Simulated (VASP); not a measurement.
Here is a VASP 6.6.1 calculation.

The input POSCAR:

```
SnO2
1.0
    4.8274600320      0.0000000000      0.0000000000
    0.0000000000      4.8274600320      0.0000000000
    0.0000000000      0.0000000000      3.2379533422
Sn O
2 4
Direct
    0.4999999998      0.4999999998      0.4999999997
    0.0000000000      0.0000000000      0.0000000000
    0.1931271451      0.8068728545      0.4999999997
    0.8068728545      0.1931271451      0.4999999997
    0.3068728547      0.3068728547      0.0000000000
    0.6931271449      0.6931271449      0.0000000000
```

Contents of INCAR.step1:

```
SYSTEM = SnO2
PREC = Accurate
ENCUT = 660
ISMEAR = -1
SIGMA = 0.01
LREAL = .FALSE.
LASPH = .TRUE.
NELM = 120
NBANDS = 35
GGA = PE
ALGO = Normal
EDIFF = 1E-5
LWAVE = .TRUE.
LCHARG = .FALSE.
GGA_COMPAT = .FALSE.
```

Contents of INCAR.step2:

```
SYSTEM = SnO2
PREC = Accurate
ENCUT = 660
EDIFF = 1E-6
ISMEAR = -1
SIGMA = 0.01
LREAL = .FALSE.
LASPH = .TRUE.
NELM = 120
ALGO = Normal
ISIF = 2
LWAVE = .FALSE.
LCHARG = .TRUE.
METAGGA = R2SCAN
LMIXTAU = .TRUE.
LELF = .TRUE.
LVHAR = .TRUE.
NBANDS = 35
ISTART = 1
GGA_COMPAT = .FALSE.
```

The input KPOINTS:

```
regular mesh
0
G
  6 6 9
  0 0 0
```

Potentials or basis: VASP PAW PBE potentials, release 64 (Sn_d, O).

Launch:

```sh
$ cat potpaw_PBE.64/Sn_d/POTCAR potpaw_PBE.64/O/POTCAR > POTCAR
$ cp INCAR.step1 INCAR
$ mpirun -np 1 vasp_std > vasp.out
$ cp INCAR.step2 INCAR
$ mpirun -np 1 vasp_std > vasp.out
```

(1) Estimate the pressure.

(2) What does it give for the largest force?

Results:

(1) -6.8 GPa.

(2) 0.030 eV/Å.

Caveat: the cell stands under tension; the PAW data sets were made with another functional, which shifts forces and pressure a little.

The r2SCAN single point behind this (6 atoms in its input) took 8 min of wall time on one MPI rank of Intel Xeon 8259CL. The host was shared with other jobs.
